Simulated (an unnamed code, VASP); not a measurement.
# One calculation of ZnO, two programs

INCAR

```
SYSTEM = ZnO
  PREC = Accurate
  ENCUT = 520
  EDIFF = 1E-6
  ISMEAR = 0
  SIGMA = 0.05
  LREAL = .FALSE.
  LASPH = .TRUE.
  NELM = 120
  ALGO = Normal
  ISIF = 2
  LWAVE = .FALSE.
  LCHARG = .TRUE.
  LDIPOL = .TRUE.
  IDIPOL = 3
  DIPOL = 0.5 0.5 0.377
  GGA = PE
  IVDW = 12
  LELF = .TRUE.
  LVHAR = .TRUE.
  LVACPOTAV = .TRUE.
  NBANDS = 26
  GGA_COMPAT = .FALSE.
  NELMDL = -8
```

Contents of KPOINTS:

```
regular mesh
0
G
  9 9 1
  0 0 0
```

Contents of POSCAR:

```
ZnO
1.0
    3.2718507653      0.0000000000      0.0000000000
   -1.6359253827      2.8335058801      0.0000000000
    0.0000000000      0.0000000000     17.5000000000
Zn O
2 2
Direct
    0.3333333333      0.6666666667      0.2571428571
    0.3333333333      1.0000000000      0.4971428571
    0.6666666667      0.3333333333      0.2571428571
    0.0000000000      1.3333333333      0.4971428571
```

Input for the unnamed code:

```yaml
crystal:
  lattice:
    - [3.2718507653, 0.0, 0.0]
    - [-1.6359253827, 2.8335058801, 0.0]
    - [0.0, 0.0, 17.5]
  atoms:
    - { symbol: Zn, position: [0.3333333333, 0.6666666667, 0.2571428571] }
    - { symbol: O, position: [0.6666666667, 0.3333333333, 0.2571428571] }
    - { symbol: Zn, position: [0.3333333333, 1.0, 0.4971428571] }
    - { symbol: O, position: [0.0, 1.3333333333, 0.4971428571] }
basis:
  ecutwfc: 420
kpoints:
  mp_grid: { grid: [9, 9, 1] }
hamiltonian:
  xc: pbe
  pseudopotentials: { kind: paw, paw: { folder: soft_1 } }
  dispersion: d3bj
scf:
  occupations: { method: gaussian, width: 0.05 }
output:
  forces: true
  eigenvalues: true
  write_density: true
  write_potential: true
  elf: true
  volumetric_format: npy
efield:
  axis: 3
  dipole_correction: true
  ramp_width: 0.04
```

Alike in both runs: task single point; functional PBE; dispersion D3(BJ); k mesh 9 × 9 × 1; occupations gaussian, width 0.05 eV; no spin polarisation.

|  | VASP | unnamed code |
| --- | --- | --- |
| version | VASP 6.6.1 | unnamed code |
| potentials or method | VASP PAW PBE potentials, release 64 (Zn, O), cutoff 520 eV | scalar-relativistic, plane waves, PAW |
| valence electrons in the cell | 36 | 36 |

VASP gave:

| Quantity | Value |
| --- | --- |
| gap on the k mesh at the Fermi level (eV) | 1.35 |
| least direct gap on the mesh (eV) | 1.35 |
| rms of the force components (eV/Å) | 0.029 |

Problem. Which values does the unnamed code return?

Solution. gap on the k mesh at the Fermi level (eV): 1.34; least direct gap on the mesh (eV): 1.34; rms of the force components (eV/Å): 0.028.

The unnamed code's warnings: xc potential rough in thin density.

Run times:

- unnamed code: 9.4 s of wall time on 1 thread of an Intel Xeon 6975P-C (Granite Rapids), started by `dft run input.yaml --threads 1 --pin off --max-ram 3072MiB --backend cpu --events-out ev --progress --plain --runs-dir out`.

Each time is that of a single run on a host shared with other jobs, which can slow it. A time includes anything else that the run computed. The unnamed code was a development build.
